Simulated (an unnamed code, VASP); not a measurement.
**Tl in VASP and in the unnamed code**

```xyz
13
Lattice="6.9200 0.0000 0.0000 -5.1900 8.9893 0.0000 0.0000 0.0000 5.5325" Properties=species:S:1:pos:R:3 pbc="T T T"
Tl    0.0175   -0.6609   -0.1005
Tl    0.1827    1.8519    3.0379
Tl   -1.3826    1.9087    0.1141
Tl   -0.9465    4.8291    1.8623
Tl   -3.7341    5.8168    0.7972
Tl   -3.2346    7.9676    2.8421
Tl    2.8674    0.4502   -0.1470
Tl    3.2936    1.9655    2.4647
Tl    1.3239    3.3161    0.3018
Tl    1.6042    5.4645    3.4749
Tl   -0.8359    6.6602   -0.5165
Tl   -0.0303    8.2274    2.4553
Tl    4.3134    4.1273    4.1842
```

Alike in both runs: functional PBEsol; k mesh 2 × 1 × 2; occupations fermi-dirac, width 0.05 eV; no spin polarisation.

The unnamed code relaxed the structure, and its values are those at the end. VASP's run is a single point on that final structure, the one shown.

```csv
,VASP,unnamed code
version,VASP 6.6.1,unnamed code
potentials or method,"VASP PAW PBE potentials, release 64 (Tl_d), cutoff 520 eV","scalar-relativistic, plane waves, PAW"
valence electrons in the cell,169,169
```

The unnamed code gave:

- rms of the force components (eV/Å): 0.023

Question: Which values does VASP return?

Answer: rms of the force components (eV/Å): 0.024.

VASP's potentials were made for PBE, not for PBEsol.

The k mesh is coarse, so the values compare programs but aren't converged. Spin-orbit coupling is off throughout.

Cost of the runs:

|  | VASP | unnamed code |
| --- | --- | --- |
| wall time | not given | 121 s |
| run on | 1 core | 1 thread |
| processor | Intel Xeon Platinum 8375C (Ice Lake) | Arm Neoverse V1 |
| launch command | `mpirun -np 1 vasp_std > vasp.out` | `dft run input.yaml --threads 1 --pin off --max-ram 3072MiB --backend cpu --events-out ev --progress --plain --runs-dir out` |

Each run was timed once on a shared host, so it is rough. The unnamed code's time covers its whole relaxation, of 22 steps. The unnamed code was a development build.
